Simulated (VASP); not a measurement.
# WSe2 in VASP: notebook

The runs below take WSe2 through single point, with PBE+D3(BJ).

Program: VASP 6.6.1. These are calculated values, not measurements. Logs are shortened: lines on timing, memory, paths and dates and some standing lists are left out, and cuts for length are marked.

**1. The cell of the first run**

The cell holds a slab with vacuum, 3 atoms: a = 3.114 Å, b = 3.114 Å, c = 32.000 Å, α = 90.00°, β = 90.00°, γ = 120.00°.

**2. Single point, PBE+D3(BJ)**

The input, INCAR:

```
SYSTEM = WSe2
  PREC = Accurate
  ENCUT = 400
  EDIFF = 1E-6
  ISMEAR = 0
  SIGMA = 0.1
  LREAL = .False.
  LASPH = .True.
  NELM = 120
  ALGO = Normal
  ISIF = 2
  LWAVE = .False.
  LCHARG = .False.
  LDIPOL = .True.
  IDIPOL = 3
  DIPOL = 0.5 0.5 0.500
  GGA = PE
  IVDW = 12
  NBANDS = 20
  GGA_COMPAT = .False.
  NELMDL = -8
```

The input, KPOINTS:

```
Automatic mesh
0
Gamma
  15 15 1
  0 0 0
```

The input, POSCAR:

```
WSe2
1.0
    3.1140000000      0.0000000000      0.0000000000
   -1.5570000000      2.6968031074      0.0000000000
    0.0000000000      0.0000000000     32.0000000000
W Se
1 2
Direct
    0.0000000000      0.0000000000      0.5000000000
    0.3333333333      0.6666666667      0.5543437500
    0.6666666667      0.3333333333      0.4456562500
```

Potentials or basis: VASP PAW PBE potentials, release 64 (W_sv, Se).

Started as:

```console
cat potpaw_PBE.64/W_sv/POTCAR potpaw_PBE.64/Se/POTCAR > POTCAR
mpirun -np 1 vasp_std > vasp.out
```

OUTCAR:

```text
SYSTEM = WSe2
   PREC = Accurate
   ENCUT = 400
   EDIFF = 1E-6
   ISMEAR = 0
   LREAL = .False.
   LASPH = .True.
   NELM = 120
   ISIF = 2
   GGA = PE
   IVDW = 12
   NELMDL = -8
 IVDW          = 12

 ion  position               nearest neighbor table
   1  0.000  0.000  0.500-   2 2.50   3 2.50   3 2.50   2 2.50   3 2.50   2 2.50
   2  0.333  0.667  0.554-   1 2.50   1 2.50   1 2.50
   3  0.667  0.333  0.446-   1 2.50   1 2.50   1 2.50

  LATTYP: Found a hexagonal cell.
 ALAT       =     3.1140000000
 C/A-ratio  =    10.2761721259

  Lattice vectors:

 A1 = (   3.1140000000,   0.0000000000,   0.0000000000)
 A2 = (  -1.5570000000,   2.6968031074,   0.0000000000)
 A3 = (   0.0000000000,   0.0000000000,  32.0000000000)

Analysis of symmetry for initial positions (statically):
=====================================================================
 Subroutine PRICEL returns:
 Original cell was already a primitive cell.

 Routine SETGRP: Setting up the symmetry group for a
 hexagonal supercell.

 Subroutine GETGRP returns: Found 12 space group operations
 (whereof 12 operations were pure point group operations)
 out of a pool of 24 trial point group operations.

The static configuration has the point symmetry D_3d.

Analysis of symmetry for dynamics (positions and initial velocities):
=====================================================================
 Subroutine PRICEL returns:
 Original cell was already a primitive cell.

 Routine SETGRP: Setting up the symmetry group for a
 hexagonal supercell.

 Subroutine GETGRP returns: Found 12 space group operations
 (whereof 12 operations were pure point group operations)
 out of a pool of 24 trial point group operations.

The dynamic configuration has the point symmetry D_3d.

 Subroutine INISYM returns: Found 12 space group operations
 (whereof 12 operations are pure point group operations),
 and found     1 'primitive' translations

----------------------------------------------------------------------------------------

                                     Primitive cell

  volume of cell :     268.7310

  direct lattice vectors                    reciprocal lattice vectors
     3.114000000  0.000000000  0.000000000     0.321130379  0.185404711  0.000000000
    -1.557000000  2.696803107  0.000000000     0.000000000  0.370809421  0.000000000
     0.000000000  0.000000000 32.000000000     0.000000000  0.000000000  0.031250000

  length of vectors
     3.114000000  3.114000000 32.000000000     0.370809421  0.370809421  0.031250000

  position of ions in fractional coordinates (direct lattice)
     0.000000000  0.000000000  0.500000000
     0.333333333  0.666666667  0.554343750
     0.666666667  0.333333333  0.445656250

  ion indices of the primitive-cell ions
   primitive index   ion index
                 1           1
                 2           2
                 3           3

----------------------------------------------------------------------------------------

 KPOINTS: Automatic mesh

Automatic generation of k-mesh.
 Grid dimensions read from file:
 generate k-points for:   15   15    1

 Generating k-lattice:

  Cartesian coordinates                     Fractional coordinates (reciprocal lattice)
     0.021408692  0.012360314  0.000000000     0.066666667  0.000000000  0.000000000
     0.000000000  0.024720628  0.000000000     0.000000000  0.066666667  0.000000000
     0.000000000  0.000000000  0.031250000     0.000000000  0.000000000  1.000000000

  Length of vectors
     0.024720628  0.024720628  0.031250000

  Shift w.r.t. Gamma in fractional coordinates (k-lattice)
     0.000000000  0.000000000  0.000000000

 Subroutine IBZKPT returns following result:
 ===========================================

 Found     27 irreducible k-points:

 Following reciprocal coordinates:
            Coordinates               Weight
  0.000000  0.000000  0.000000      1.000000
  0.066667  0.000000  0.000000      6.000000
  0.133333  0.000000  0.000000      6.000000
  0.200000  0.000000  0.000000      6.000000
  0.266667  0.000000  0.000000      6.000000
  0.333333  0.000000  0.000000      6.000000
[... 16 lines left out ...]
  0.333333  0.200000  0.000000     12.000000
  0.400000  0.200000  0.000000      6.000000
 [... further k-points ...]
   k-points           NKPTS =     27   k-points in BZ     NKDIM =     27   number of bands    NBANDS=     20
   number of dos      NEDOS =    301   number of ions     NIONS =      3
   total plane-waves  NPLWV =  84000
   dimension x,y,z NGX =    20 NGY =   20 NGZ =  210
   dimension x,y,z NGXF=    40 NGYF=   40 NGZF=  420
   ions per type =               1   2
   NGX,Y,Z   is equivalent  to a cutoff of  10.68, 10.68, 10.91 a.u.
   NGXF,Y,Z  is equivalent  to a cutoff of  21.35, 21.35, 21.82 a.u.
 SYSTEM =  WSe2
   PREC   = accura    normal or accurate (medium, high low for compatibility)
   ISTART =      0    job   : 0-new  1-cont  2-samecut
   ICHARG =      2    charge: 1-file 2-atom 10-const
   ISPIN  =      1    spin polarized calculation?
   LNONCOLLINEAR =      F non collinear calculations
   LSORBIT =      F    spin-orbit coupling
   LASPH  =      T    aspherical Exc in radial PAW
   ENCUT  =  400.0 eV  29.40 Ry    5.42 a.u.   5.08  5.08 52.18*2*pi/ulx,y,z
   NELM   =    120;   NELMIN=  2; NELMDL= -8     # of ELM steps
   EDIFF  = 0.1E-05   stopping-criterion for ELM
   LREAL  =      F    real-space projection
   EDIFFG = 0.1E-04   stopping-criterion for IOM
   NSW    =      0    number of steps for IOM
   IBRION =     -1    ionic relax: 0-MD 1-quasi-New 2-CG
   NFREE  =      0    steps in history (QN), initial steepest desc. (CG)
   ISIF   =      2    stress and relaxation
   ISYM   =      2    0-nonsym 1-usesym 2-fastsym
   POTIM  = 0.5000    time-step for ionic-motion
   TEBEG  =    0.0;   TEEND  =   0.0 temperature during run
   PSTRESS=    0.0 pullay stress
   NELECT =      26.0000    total number of electrons
   NUPDOWN=      -1.0000    fix difference up-down
   EMIN   =  10.00;   EMAX   =-10.00  energy-range for DOS
   EFERMI =   0.00;   METHOD = LEGACY
   ISMEAR =     0;   SIGMA  =   0.10  broadening in eV -4-tet -1-fermi 0-gaus
   EFERMI_NEDOS =   21; number of points for ismear=-14 and -15
   IALGO  =     38    algorithm
   IMIX   =      4    mixing-type and parameters
     AMIX     =   0.40;   BMIX     =  1.00
     AMIX_MAG =   1.60;   BMIX_MAG =  1.00
  volume/ion in A,a.u.               =      89.58       604.50
  Fermi-wavevector in a.u.,A,eV,Ry     =   0.751554  1.420231  7.685019  0.564833
  Thomas-Fermi vector in A             =   1.848561
   LORBIT       =      0    0 simple, 1 ext, 2 COOP (PROOUT), +10 PAW based schemes
   GGA     = PE    functional components
   LHFCALC =     F    Hartree Fock is set to
   AEXX    =    0.0000 exact exchange contribution
   IVDW    =    12    specifies the selected vdW correction
   LEPSILON=     F    determine dielectric tensor
   LRPA    =     F    only Hartree local field effects (RPA)
 non-spin polarized calculation
 Gauss-broadening in eV      SIGMA  =   0.10
  energy-cutoff  :      400.00
  volume of cell :      268.73
 maximum number of plane-waves:      4915
   NGX = 11   NGY = 11   NGZ =105

 number of electron      26.0000000 magnetization

 dipolmoment           0.000000      0.000000     -0.000000 electrons x Angstroem

 Free energy of the ion-electron system (eV)
  ---------------------------------------------------
  ext. energy  EPLUGINS =         0.00000000
  ---------------------------------------------------
  free energy    TOTEN  =       -20.55527458 eV

  energy without entropy =      -20.55174186  energy(sigma->0) =      -20.55350822

 E-fermi :  -1.8827     XC(G=0):  -2.6974

 val. band max:       -1.9155726692   @ k =   0.2000   0.2000   0.0000
 cond. band min:      -1.6773379623   @ k =   0.2000   0.1333   0.0000
 fundamental gap:      0.2382347069
 Fermi energy:        -1.8826612243

 k-point     1 :       0.0000    0.0000    0.0000
  band No.  band energies     occupation
      1     -76.3849      2.00000
      2     -40.7066      2.00000
      3     -40.4825      2.00000
      4     -40.4825      2.00000
      5     -17.9592      2.00000
      6     -16.7789      2.00000
[... 12 lines left out ...]
     19       2.2401      0.00000
     20       2.5227      0.00000

 k-point     2 :       0.0667    0.0000    0.0000
  band No.  band energies     occupation
      1     -76.3839      2.00000
      2     -40.7031      2.00000
      3     -40.5008      2.00000
      4     -40.4867      2.00000
      5     -17.8739      2.00000
      6     -16.7348      2.00000
[... 12 lines left out ...]
     19       2.1748      0.00000
     20       2.6179      0.00000

 k-point     3 :       0.1333    0.0000    0.0000
  band No.  band energies     occupation
      1     -76.3811      2.00000
      2     -40.6932      2.00000
      3     -40.5523      2.00000
      4     -40.4986      2.00000
      5     -17.6241      2.00000
      6     -16.6057      2.00000
[... 12 lines left out ...]
     19       2.4624      0.00000
     20       2.8967      0.00000

 k-point     4 :       0.2000    0.0000    0.0000
  band No.  band energies     occupation
      1     -76.3769      2.00000
      2     -40.6787      2.00000
      3     -40.6272      2.00000
      4     -40.5162      2.00000
      5     -17.2286      2.00000
      6     -16.4007      2.00000
[... 429 lines left out ...]
 k-point    23 :       0.3333    0.2000    0.0000
  band No.  band energies     occupation
      1     -76.3609      2.00000
      2     -40.8361      2.00000
      3     -40.6601      2.00000
      4     -40.6215      2.00000
      5     -15.3960      2.00000
      6     -15.0641      2.00000
[... 12 lines left out ...]
     19       4.7277      0.00000
     20       5.6445      0.00000

 k-point    24 :       0.4000    0.2000    0.0000
  band No.  band energies     occupation
      1     -76.3601      2.00000
      2     -40.8441      2.00000
      3     -40.6695      2.00000
      4     -40.6187      2.00000
      5     -15.3284      2.00000
      6     -14.9012      2.00000
[... 12 lines left out ...]
     19       4.4396      0.00000
     20       6.4355      0.00000

 [... further k-points ...]

------------------------ aborting loop because EDIFF is reached ----------------------------------------

 vacuum level on the upper side and lower side of the slab       (xc-potential included)        -0.007        -0.007

 Edisp (eV)   -1.11765

 E8    (eV) :    -0.5309

  FORCE on cell =-STRESS in cart. coord.  units (eV):
  Direction    XX          YY          ZZ          XY          YZ          ZX
  --------------------------------------------------------------------------------------
  -------------------------------------------------------------------------------------
  Total       4.71483     4.71483     3.68140    -0.00000    -0.00000     0.00000
  in kB      28.10984    28.10984    21.94857    -0.00000    -0.00000     0.00000
  external pressure =       26.06 kB  Pullay stress =        0.00 kB

 VOLUME and BASIS-vectors are now :
 -----------------------------------------------------------------------------
  energy-cutoff  :      400.00
  volume of cell :      268.73
      direct lattice vectors                 reciprocal lattice vectors
     3.114000000  0.000000000  0.000000000     0.321130379  0.185404711  0.000000000
    -1.557000000  2.696803107  0.000000000     0.000000000  0.370809421  0.000000000
     0.000000000  0.000000000 32.000000000     0.000000000  0.000000000  0.031250000

 POSITION                                       TOTAL-FORCE (eV/Angst)
 -----------------------------------------------------------------------------------
      0.00000      0.00000     16.00000        -0.000000      0.000000     -0.000000
     -0.00000      1.79787     17.73900         0.000000     -0.000000      1.065898
      1.55700      0.89893     14.26100         0.000000      0.000000     -1.065898
 -----------------------------------------------------------------------------------
    total drift:                                0.000000      0.000000      0.000000

  FREE ENERGIE OF THE ION-ELECTRON SYSTEM (eV)
  ---------------------------------------------------
  free  energy   TOTEN  =       -21.6729222718 eV

  energy  without entropy=      -21.6693895557  energy(sigma->0) =      -21.67115591

 vacuum level on the upper side and lower side of the slab         2.483         2.483
```

Run time: 2.4 min. Hardware: 1 thread of Intel Xeon 8481C, shared host; peak memory 0.33 GiB.

What came out:

```
Free energy                : -21.6729 eV
Largest force              : 1.066 eV/Å
Band gap on the k mesh     : zero (bands 13 and 14 overlap by 0.42 eV)
Dispersion energy per atom : -0.373 eV
```

Forces on the atoms (eV/Å):
```
W    0.000  0.000  0.000
Se   0.000  0.000  1.066
Se   0.000  0.000 -1.066
```

Levels at points of the mesh, in eV from the Fermi level:
| k point | band 11 | band 12 | band 13 | band 14 | band 15 | band 16 |
| --- | --- | --- | --- | --- | --- | --- |
| (0.00, 0.00, 0.00) | -1.77 | -0.35 | -0.35 | 1.06 | 1.06 | 3.73 |

Caveat: spin-orbit coupling is left out, which moves the levels of the heavy elements.

**3. Single point, PBE+D3(BJ)**

This run uses another cell than the first one.

The input, INCAR:

```
PREC = Accurate ; ENCUT = 400
EDIFF = 1E-6 ; ISMEAR = 0
SIGMA = 0.1 ; LREAL = False
LASPH = True ; NELM = 120
ALGO = Normal ; ISIF = 2
LWAVE = False ; LCHARG = False
LDIPOL = True ; IDIPOL = 3
DIPOL = 0.5 0.5 0.500 ; GGA = PE
IVDW = 12 ; NBANDS = 20
GGA_COMPAT = False ; NELMDL = -8
```

The input, KPOINTS:

```
Automatic mesh
0
Gamma
  15 15 1
```

The input, POSCAR:

```
WSe2
1.0
    3.2010000000      0.0000000000      0.0000000000
   -1.6005000000      2.7721473175      0.0000000000
    0.0000000000      0.0000000000     32.0000000000
W Se
1 2
Direct
    0.0000000000      0.0000000000      0.5000000000
    0.3333333333      0.6666666667      0.5562343750
    0.6666666667      0.3333333333      0.4437656250
```

Potentials or basis: VASP PAW PBE potentials, release 64 (W_sv, Se).

Started as:

```console
cat potpaw_PBE.64/W_sv/POTCAR potpaw_PBE.64/Se/POTCAR > POTCAR
mpirun -np 1 vasp_std > vasp.out
```

It took 3.2 min on 1 thread of Intel Xeon 8481C, shared host; peak memory 0.39 GiB.

It converged, with:

- Free energy: -21.8288 eV
- Largest force: 0.562 eV/Å
- Band gap on the k mesh: zero (bands 13 and 14 overlap by 0.42 eV)
- Dispersion energy per atom: -0.347 eV

Forces in eV/Å, atoms in the order of the input:
```
W    0.000  0.000  0.000
Se   0.000  0.000 -0.562
Se   0.000  0.000  0.562
```

Levels at points of the mesh, in eV from the Fermi level:
```csv
k point,band 9,band 10,band 11,band 12,band 13,band 14,band 15,band 16,band 17,band 18
"(0.00, 0.00, 0.00)",-2.71,-2.71,-1.60,-0.28,-0.28,0.85,0.85,3.59,3.59,3.66
```

Caveat: spin-orbit coupling is left out, which moves the levels of the heavy elements.

**4. Single point, PBE+D3(BJ)**

The input, INCAR:

```
SYSTEM = WSe2
ALGO = Normal
DIPOL = 0.5 0.5 0.500
EDIFF = 1E-6
ENCUT = 400
GGA = PE
GGA_COMPAT = .FALSE.
IDIPOL = 3
ISIF = 2
ISMEAR = 0
IVDW = 12
LASPH = .TRUE.
LCHARG = .TRUE.
LDIPOL = .TRUE.
LELF = .TRUE.
LREAL = .FALSE.
LVACPOTAV = .TRUE.
LVHAR = .TRUE.
LWAVE = .FALSE.
NBANDS = 20
NELM = 120
NELMDL = -8
PREC = Accurate
SIGMA = 0.1
```

The input, KPOINTS:

```
k-points
0
G
  15 15 1
  0 0 0
```

The input, POSCAR:

```
WSe2
1.0
    3.1140000000      0.0000000000      0.0000000000
   -1.5570000000      2.6968031074      0.0000000000
    0.0000000000      0.0000000000     32.0000000000
W Se
1 2
Direct
    0.0000000000      0.0000000000      0.5000000000
    0.3333333333      0.6666666667      0.5552968750
    0.6666666667      0.3333333333      0.4447031250
```

Started as:

```console
cat potpaw_PBE.64/W_sv/POTCAR potpaw_PBE.64/Se/POTCAR > POTCAR
mpirun -np 1 vasp_std > vasp.out
```

Run time: 2.4 min. Hardware: 1 thread of Intel Xeon 8481C, shared host; peak memory 0.33 GiB.

Results (log left out):

| Item | Value |
| --- | --- |
| Free energy | -21.7208 eV |
| Largest force | 0.513 eV/Å |
| Band gap on the k mesh | zero (bands 13 and 14 overlap by 0.41 eV) |
| Dispersion energy per atom | -0.370 eV |

Forces in eV/Å, atoms in the order of the input:
```
W    0.000  0.000  0.000
Se   0.000  0.000  0.513
Se   0.000  0.000 -0.513
```

Levels at points of the mesh, in eV from the Fermi level:
```tsv
k point	band 9	band 10	band 11	band 12	band 13	band 14	band 15	band 16	band 17	band 18
(0.00, 0.00, 0.00)	-2.78	-2.78	-1.80	-0.21	-0.21	1.19	1.19	3.74	3.91	4.07
```

Caveat: spin-orbit coupling is left out, which moves the levels of the heavy elements.

**5. Single point, PBE+D3(BJ)**

This run uses another cell than the first one.

The input, INCAR:

```
SYSTEM = WSe2
  ALGO = Normal
  DIPOL = 0.5 0.5 0.500
  EDIFF = 1E-6
  ENCUT = 400
  GGA = PE
  GGA_COMPAT = .FALSE.
  IDIPOL = 3
  ISIF = 2
  ISMEAR = 0
  IVDW = 12
  LASPH = .TRUE.
  LCHARG = .FALSE.
  LDIPOL = .TRUE.
  LREAL = .FALSE.
  LWAVE = .FALSE.
  NBANDS = 20
  NELM = 120
  NELMDL = -8
  PREC = Accurate
  SIGMA = 0.1
```

KPOINTS is that of step 4.

The input, POSCAR:

```
WSe2
1.0
    3.2440000000      0.0000000000      0.0000000000
   -1.6220000000      2.8093864099      0.0000000000
    0.0000000000      0.0000000000     32.0000000000
W Se
1 2
Direct
    0.0000000000      0.0000000000      0.5000000000
    0.3333333333      0.6666666667      0.5534062500
    0.6666666667      0.3333333333      0.4465937500
```

Started as:

```console
cat potpaw_PBE.64/W_sv/POTCAR potpaw_PBE.64/Se/POTCAR > POTCAR
mpirun -np 1 vasp_std > vasp.out
```

Wall time 7.3 min (1 thread of Intel Xeon 8481C, shared host); peak memory 0.39 GiB.

The run converged. Its results:

```yaml
Free_energy: -21.8471 eV
Largest_force: 0.511 eV/Å
Band_gap_on_the_k_mesh: zero (bands 13 and 14 overlap by 0.47 eV)
Dispersion_energy_per_atom: -0.345 eV
```

Forces on the atoms (eV/Å):
```
W    0.000  0.000  0.000
Se   0.000  0.000  0.511
Se   0.000  0.000 -0.511
```

Levels at points of the mesh, in eV from the Fermi level:
| k point | band 11 | band 12 | band 13 | band 14 | band 15 | band 16 |
| --- | --- | --- | --- | --- | --- | --- |
| (0.00, 0.00, 0.00) | -1.41 | -0.69 | -0.69 | 0.32 | 0.32 | 3.58 |

Caveat: spin-orbit coupling is left out, which moves the levels of the heavy elements.

[end of part 1 of 2]

The gap in the log of VASP goes by the Fermi energy; the results here count the filled bands.